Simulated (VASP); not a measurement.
# W8C8F in VASP: single point with PBE

Aim: the single point of W8C8F with PBE.

Everything below comes from runs of VASP 6.6.1. Logs are shortened: lines on timing, memory, paths and dates and some standing lists are left out, and cuts for length are marked.

### Step 1. The cell of the first run

The cell holds a slab with vacuum, 17 atoms: a = 5.678 Å, b = 5.678 Å, c = 15.183 Å, α = 90.00°, β = 90.00°, γ = 120.00°.

### Step 2. Single point, PBE

The input, INCAR:

```
ALGO = Normal
EDIFF = 1E-7
ENCUT = 520
GGA = PE
ISIF = 2
ISMEAR = 0
LASPH = T
LCHARG = T
LELF = T
LREAL = Auto
LVHAR = T
LWAVE = F
NBANDS = 90
NELM = 60
PREC = Accurate
SIGMA = 0.1
```

The input, KPOINTS:

```
k-points
0
Gamma
  4 4 1
```

The input, POSCAR:

```
W8C8F
1.0
    5.6779000000      0.0000000000      0.0000000000
   -2.8389500000      4.9172060000      0.0000000000
    0.0000000000      0.0000000000     15.1826300000
W C F
8 8 1
Direct
    0.0000000000      0.0000000000      0.0658646756
    0.0000165376     -0.0003959566      0.2561216996
    0.0000000000      0.5000000000      0.0658646756
   -0.0002024527      0.4965728505      0.2568403498
    0.5000000000      0.0000000000      0.0658646756
    0.4995004440     -0.0034637556      0.2616300338
    0.5000000000      0.5000000000      0.0658646756
    0.5052013489      0.4990883034      0.2517662618
    0.3341515509      0.1642804877      0.1543817507
    0.3301217174      0.1726163191      0.3330813568
    0.3344032399      0.6683401102      0.1553448250
    0.3268726324      0.6261509076      0.3425403240
    0.8302775208      0.1651366650      0.1556792861
    0.8358177113      0.1675874470      0.3347832358
    0.8371693245      0.6685111423      0.1525032883
    0.8273552248      0.6611061241      0.3304206847
    0.3260342825      0.4610028541      0.4235287299
```

Potentials or basis: VASP PAW PBE potentials, release 64 (W_sv, C, F).

Launch:

```
$ cat potpaw_PBE.64/W_sv/POTCAR potpaw_PBE.64/C/POTCAR potpaw_PBE.64/F/POTCAR > POTCAR
$ mpirun -np 1 vasp_std > vasp.out
```

OUTCAR:

```text
EDIFF = 1E-7
   ENCUT = 520
   GGA = PE
   ISIF = 2
   ISMEAR = 0
   LASPH = T
   LREAL = Auto
   NELM = 60
   PREC = Accurate

 ion  position               nearest neighbor table
   1  0.000  0.000  0.066-  15 2.09   9 2.12  13 2.14   5 2.84   5 2.84   3 2.84   3 2.84   7 2.84
                             7 2.84   2 2.89
   2  0.000  1.000  0.256-  10 2.00  16 2.01  14 2.02  13 2.25   9 2.26  15 2.26   4 2.82   8 2.83
                             6 2.83   6 2.85   8 2.85   4 2.86   1 2.89
   3  0.000  0.500  0.066-  15 2.09  11 2.13  13 2.14   7 2.84   7 2.84   5 2.84   1 2.84   1 2.84
                             5 2.84   4 2.90
   4  1.000  0.497  0.257-  16 2.00  14 2.00  12 2.08  13 2.24  11 2.25  15 2.28   8 2.82   2 2.82
                             6 2.84   6 2.84   2 2.86   8 2.86   3 2.90
   5  0.500  0.000  0.066-   9 2.11  13 2.12  11 2.12   1 2.84   1 2.84   3 2.84   7 2.84   7 2.84
                             3 2.84   6 2.97
   6  0.500  0.997  0.262-  14 1.99  10 2.02  12 2.20  11 2.28  13 2.29   9 2.31   2 2.83   4 2.84
                             4 2.84   8 2.84   8 2.84   2 2.85   5 2.97
   7  0.500  0.500  0.066-  15 2.12   9 2.13  11 2.13   8 2.82   3 2.84   3 2.84   5 2.84   5 2.84
                             1 2.84   1 2.84
   8  0.505  0.499  0.252-  16 1.98  10 2.03  12 2.04   9 2.21  15 2.22  11 2.22   4 2.82   7 2.82
                             2 2.83   6 2.84   6 2.84   2 2.85   4 2.86
   9  0.334  0.164  0.154-   5 2.11   1 2.12   7 2.13   8 2.21   2 2.26   6 2.31
  10  0.330  0.173  0.333-   2 2.00   6 2.02   8 2.03
  11  0.334  0.668  0.155-   5 2.12   7 2.13   3 2.13   8 2.22   4 2.25   6 2.28
  12  0.327  0.626  0.343-  17 1.54   8 2.04   4 2.08   6 2.20
  13  0.830  0.165  0.156-   5 2.12   1 2.14   3 2.14   4 2.24   2 2.25   6 2.29
  14  0.836  0.168  0.335-   6 1.99   4 2.00   2 2.02
  15  0.837  0.669  0.153-   3 2.09   1 2.09   7 2.12   8 2.22   2 2.26   4 2.28
  16  0.827  0.661  0.330-   8 1.98   4 2.00   2 2.01
  17  0.326  0.461  0.424-  12 1.54

  LATTYP: Found a hexagonal cell.
 ALAT       =     5.6779000000
 C/A-ratio  =     2.6739868613

  Lattice vectors:

 A1 = (   5.6779000000,   0.0000000000,   0.0000000000)
 A2 = (  -2.8389500000,   4.9172060000,   0.0000000000)
 A3 = (   0.0000000000,   0.0000000000,  15.1826300000)

Analysis of symmetry for initial positions (statically):
=====================================================================
 Subroutine PRICEL returns:
 Original cell was already a primitive cell.

 Routine SETGRP: Setting up the symmetry group for a
 hexagonal supercell.

 Subroutine GETGRP returns: Found  1 space group operations
 (whereof  1 operations were pure point group operations)
 out of a pool of 24 trial point group operations.

The static configuration has the point symmetry C_1 .

Analysis of symmetry for dynamics (positions and initial velocities):
=====================================================================
 Subroutine PRICEL returns:
 Original cell was already a primitive cell.

 Routine SETGRP: Setting up the symmetry group for a
 hexagonal supercell.

 Subroutine GETGRP returns: Found  1 space group operations
 (whereof  1 operations were pure point group operations)
 out of a pool of 24 trial point group operations.

The dynamic configuration has the point symmetry C_1 .

 Subroutine INISYM returns: Found  1 space group operations
 (whereof  1 operations are pure point group operations),
 and found     1 'primitive' translations

----------------------------------------------------------------------------------------

                                     Primitive cell

  volume of cell :     423.8900

  direct lattice vectors                    reciprocal lattice vectors
     5.677900000  0.000000000  0.000000000     0.176121453  0.101683761  0.000000000
    -2.838950000  4.917206000  0.000000000     0.000000000  0.203367522  0.000000000
     0.000000000  0.000000000 15.182630000     0.000000000  0.000000000  0.065864741

  length of vectors
     5.677900000  5.677900312 15.182630000     0.203367533  0.203367522  0.065864741

  position of ions in fractional coordinates (direct lattice)
     0.000000000  0.000000000  0.065864676
     0.000016538  0.999604043  0.256121700
     0.000000000  0.500000000  0.065864676
     0.999797547  0.496572851  0.256840350
     0.500000000  0.000000000  0.065864676
     0.499500444  0.996536244  0.261630034
[... 9 lines left out ...]
     0.827355225  0.661106124  0.330420685
     0.326034282  0.461002854  0.423528730

  ion indices of the primitive-cell ions
   primitive index   ion index
                 1           1
                 2           2
                 3           3
                 4           4
                 5           5
                 6           6
[... 9 lines left out ...]
                16          16
                17          17

----------------------------------------------------------------------------------------

 KPOINTS: k-points

Automatic generation of k-mesh.
 Grid dimensions read from file:
 generate k-points for:    4    4    1

 Generating k-lattice:

  Cartesian coordinates                     Fractional coordinates (reciprocal lattice)
     0.044030363  0.025420940  0.000000000     0.250000000  0.000000000  0.000000000
     0.000000000  0.050841881  0.000000000     0.000000000  0.250000000  0.000000000
     0.000000000  0.000000000  0.065864741     0.000000000  0.000000000  1.000000000

  Length of vectors
     0.050841883  0.050841881  0.065864741

  Shift w.r.t. Gamma in fractional coordinates (k-lattice)
     0.000000000  0.000000000  0.000000000

 Subroutine IBZKPT returns following result:
 ===========================================

 Found     10 irreducible k-points:

 Following reciprocal coordinates:
            Coordinates               Weight
  0.000000  0.000000  0.000000      1.000000
  0.250000  0.000000  0.000000      2.000000
  0.000000  0.250000  0.000000      2.000000
 -0.250000  0.250000  0.000000      2.000000
  0.500000  0.000000  0.000000      1.000000
  0.000000  0.500000  0.000000      1.000000
  0.500000  0.500000  0.000000      1.000000
  0.250000  0.250000  0.000000      2.000000
 -0.250000  0.500000  0.000000      2.000000
  0.500000  0.250000  0.000000      2.000000
   k-points           NKPTS =     10   k-points in BZ     NKDIM =     10   number of bands    NBANDS=     90
   number of dos      NEDOS =    301   number of ions     NIONS =     17
   total plane-waves  NPLWV = 211680
   dimension x,y,z NGX =    42 NGY =   42 NGZ =  120
   dimension x,y,z NGXF=    84 NGYF=   84 NGZF=  240
   ions per type =               8   8   1
   NGX,Y,Z   is equivalent  to a cutoff of  12.30, 12.30, 13.14 a.u.
   NGXF,Y,Z  is equivalent  to a cutoff of  24.59, 24.59, 26.28 a.u.
 SYSTEM =  unknown system
   PREC   = accura    normal or accurate (medium, high low for compatibility)
   ISTART =      0    job   : 0-new  1-cont  2-samecut
   ICHARG =      2    charge: 1-file 2-atom 10-const
   ISPIN  =      1    spin polarized calculation?
   LNONCOLLINEAR =      F non collinear calculations
   LSORBIT =      F    spin-orbit coupling
   LASPH  =      T    aspherical Exc in radial PAW
   ENCUT  =  520.0 eV  38.22 Ry    6.18 a.u.  10.56 10.56 28.23*2*pi/ulx,y,z
   NELM   =     60;   NELMIN=  2; NELMDL= -5     # of ELM steps
   EDIFF  = 0.1E-06   stopping-criterion for ELM
   LREAL  =      T    real-space projection
   EDIFFG = 0.1E-05   stopping-criterion for IOM
   NSW    =      0    number of steps for IOM
   IBRION =     -1    ionic relax: 0-MD 1-quasi-New 2-CG
   NFREE  =      0    steps in history (QN), initial steepest desc. (CG)
   ISIF   =      2    stress and relaxation
   ISYM   =      2    0-nonsym 1-usesym 2-fastsym
   POTIM  = 0.5000    time-step for ionic-motion
   TEBEG  =    0.0;   TEEND  =   0.0 temperature during run
   PSTRESS=    0.0 pullay stress
   NELECT =     151.0000    total number of electrons
   NUPDOWN=      -1.0000    fix difference up-down
   EMIN   =  10.00;   EMAX   =-10.00  energy-range for DOS
   EFERMI =   0.00;   METHOD = LEGACY
   ISMEAR =     0;   SIGMA  =   0.10  broadening in eV -4-tet -1-fermi 0-gaus
   EFERMI_NEDOS =   21; number of points for ismear=-14 and -15
   IALGO  =     38    algorithm
   IMIX   =      4    mixing-type and parameters
     AMIX     =   0.40;   BMIX     =  1.00
     AMIX_MAG =   1.60;   BMIX_MAG =  1.00
  volume/ion in A,a.u.               =      24.93       168.27
  Fermi-wavevector in a.u.,A,eV,Ry     =   1.160511  2.193049 18.324147  1.346787
  Thomas-Fermi vector in A             =   2.297093
   LORBIT       =      0    0 simple, 1 ext, 2 COOP (PROOUT), +10 PAW based schemes
   GGA     = PE    functional components
   LHFCALC =     F    Hartree Fock is set to
   AEXX    =    0.0000 exact exchange contribution
   IVDW    =     0    specifies the selected vdW correction
   LEPSILON=     F    determine dielectric tensor
   LRPA    =     F    only Hartree local field effects (RPA)
 non-spin polarized calculation
 Gauss-broadening in eV      SIGMA  =   0.10
  energy-cutoff  :      520.00
  volume of cell :      423.89
 maximum number of plane-waves:     11469
   NGX = 21   NGY = 21   NGZ = 57

 number of electron     151.0000007 magnetization

 Free energy of the ion-electron system (eV)
  ---------------------------------------------------
  ext. energy  EPLUGINS =         0.00000000
  ---------------------------------------------------
  free energy    TOTEN  =      -164.99825945 eV

  energy without entropy =     -164.95407617  energy(sigma->0) =     -164.97616781

 E-fermi :   0.9920     XC(G=0):  -6.8215

 val. band max:        0.9828273404   @ k =  -0.2500   0.2500   0.0000
 cond. band min:       0.9980180659   @ k =   0.2500   0.0000   0.0000
 fundamental gap:      0.0151907255
 Fermi energy:         0.9919933080

 k-point     1 :       0.0000    0.0000    0.0000
  band No.  band energies     occupation
      1     -72.8304      2.00000
      2     -72.7880      2.00000
      3     -72.7233      2.00000
      4     -72.7050      2.00000
      5     -72.6965      2.00000
      6     -72.6775      2.00000
[... 79 lines left out ...]
     86       3.7377      0.00000
     87       4.5552      0.00000

 k-point     2 :       0.2500    0.0000    0.0000
  band No.  band energies     occupation
      1     -72.8274      2.00000
      2     -72.7779      2.00000
      3     -72.7289      2.00000
      4     -72.7051      2.00000
      5     -72.7011      2.00000
      6     -72.6784      2.00000
[... 709 lines left out ...]
     86       3.5875      0.00000
     87       3.6996      0.00000

 k-point    10 :       0.5000    0.2500    0.0000
  band No.  band energies     occupation
      1     -72.8248      2.00000
      2     -72.7629      2.00000
      3     -72.7336      2.00000
      4     -72.7200      2.00000
      5     -72.6965      2.00000
      6     -72.6772      2.00000
[... 79 lines left out ...]
     86       3.6166      0.00000
     87       3.7235      0.00000
 [bands above 87 left out]

------------------------ aborting loop because EDIFF is reached ----------------------------------------

  FORCE on cell =-STRESS in cart. coord.  units (eV):
  Direction    XX          YY          ZZ          XY          YZ          ZX
  --------------------------------------------------------------------------------------
  -------------------------------------------------------------------------------------
  Total       25.4693275     22.7428476      0.3700084      0.7296458      4.9277673     -3.0901342
  in kB       96.2664397     85.9611610      1.3985209      2.7578429     18.6254863    -11.6797829
  external PRESSURE =      61.2087072 kB  Pullay stress =       0.0000000 kB

 VOLUME and BASIS-vectors are now :
 -----------------------------------------------------------------------------
  energy-cutoff  :      520.00
  volume of cell :      423.89
      direct lattice vectors                 reciprocal lattice vectors
     5.677900000  0.000000000  0.000000000     0.176121453  0.101683761  0.000000000
    -2.838950000  4.917206000  0.000000000     0.000000000  0.203367522  0.000000000
     0.000000000  0.000000000 15.182630000     0.000000000  0.000000000  0.065864741

 POSITION                                       TOTAL-FORCE (eV/Angst)
 -----------------------------------------------------------------------------------
      0.00000      0.00000      1.00000        -0.032076      0.121102     -0.151398
     -2.83773      4.91526      3.88860         0.072473     -0.105915     -0.071428
     -1.41948      2.45860      1.00000         0.166194     -0.109955      0.030533
      4.26700      2.44175      3.89951         0.068397     -0.090509      0.063109
      2.83895      0.00000      1.00000         0.063360     -0.101691      0.341524
      0.00700      4.90017      3.97223         0.082595     -0.209833     -0.065895
[... 9 lines left out ...]
      2.82079      3.25080      5.01666         0.113317     -0.127150      0.131554
      0.54243      2.26685      6.43028        -1.484370      2.562601     -0.295003
 -----------------------------------------------------------------------------------
    total drift:                               -0.010825      0.007364      0.007557

  FREE ENERGIE OF THE ION-ELECTRON SYSTEM (eV)
  ---------------------------------------------------
  free  energy   TOTEN  =      -164.9982594546 eV

  energy  without entropy=     -164.9540761699  energy(sigma->0) =     -164.97616781
```

It took 12 min on 1 thread of AMD EPYC 9R45 (Zen 5), shared host; peak memory 0.58 GiB.

Results:

```yaml
Free_energy: -164.9983 eV
Largest_force: 2.976 eV/Å
Band_gap_on_the_k_mesh: zero (an odd number of electrons rules out a gap without spin polarisation)
```

Forces on the atoms (eV/Å):
```
W   -0.032  0.121 -0.151
W    0.072 -0.106 -0.071
W    0.166 -0.110  0.031
W    0.068 -0.091  0.063
W    0.063 -0.102  0.342
W    0.083 -0.210 -0.066
W   -0.046 -0.041 -0.425
W    0.104 -0.195  0.001
C    0.009 -0.048 -0.077
C    0.539 -0.769 -0.545
C    0.033 -0.053  0.091
C    0.340 -0.783  0.917
C    0.007  0.003 -0.011
C   -0.033 -0.044  0.053
C   -0.003 -0.008  0.012
C    0.113 -0.127  0.132
F   -1.484  2.563 -0.295
```

Caveat: there is no dipole correction, which matters where the two faces differ; spin-orbit coupling is left out, which moves the levels of the heavy elements; an odd number of electrons without spin polarisation forces a metal; a magnetic or distorted state may lie lower.
